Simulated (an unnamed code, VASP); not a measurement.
## TeS2F2 in VASP and in the unnamed code

```xyz
5
Lattice="4.2381 0.0000 0.0000 -2.1190 3.6703 0.0000 0.0000 0.0000 8.2820" Properties=species:S:1:pos:R:3 pbc="T T T"
Te    0.0000    0.0000    3.9752
S     0.0000    0.0000    6.6696
S     0.0000    0.0000    2.2148
F     0.0000    2.4468    3.3869
F     2.1190    1.2234    3.3869
```

Alike in both runs: task relaxation of cell and atoms; functional PBE; k mesh 6 × 6 × 2; occupations gaussian, width 0.1 eV; no spin polarisation.

|  | VASP | unnamed code |
| --- | --- | --- |
| version | VASP 6.6.1 | unnamed code |
| potentials or method | VASP PAW PBE potentials, release 64 (Te, S, F), cutoff 600 eV | scalar-relativistic, plane waves, PAW |
| valence electrons in the cell | 32 | 42 |

```tsv
	VASP	unnamed code	unnamed code less VASP
relaxed volume (Å³/atom)	21.30	25.72	+4.419
relaxed length of the cell vector where the two differ most in proportion (Å)	7.179	8.421	+1.2412
```

One of these differences is far larger than is usual between the two programs; its cause wasn't traced. VASP's potentials hold 32 valence electrons a cell and the unnamed code's 42, so a difference there can come from the potentials and not from the codes.

The k mesh is coarse, so the values compare programs but aren't converged. Spin-orbit coupling is off throughout. Noted on VASP's run: the volume moved by over 15 %.

Cost of the runs:

|  | VASP | unnamed code |
| --- | --- | --- |
| wall time | not given | 57 s |
| run on | 1 core | 1 thread |
| processor | Intel Xeon 6975P-C (Granite Rapids) | Arm Neoverse V2 |
| launch command | `mpirun -np 1 vasp_std > vasp.out` | `dft run input.yaml --threads 1 --pin off --max-ram 2560MiB --backend cpu --events-out ev --progress --plain --runs-dir out` |

Each time is that of a single run on a shared host, so it is rough. The unnamed code's time covers its whole relaxation, of 12 steps. The unnamed code was a development build.
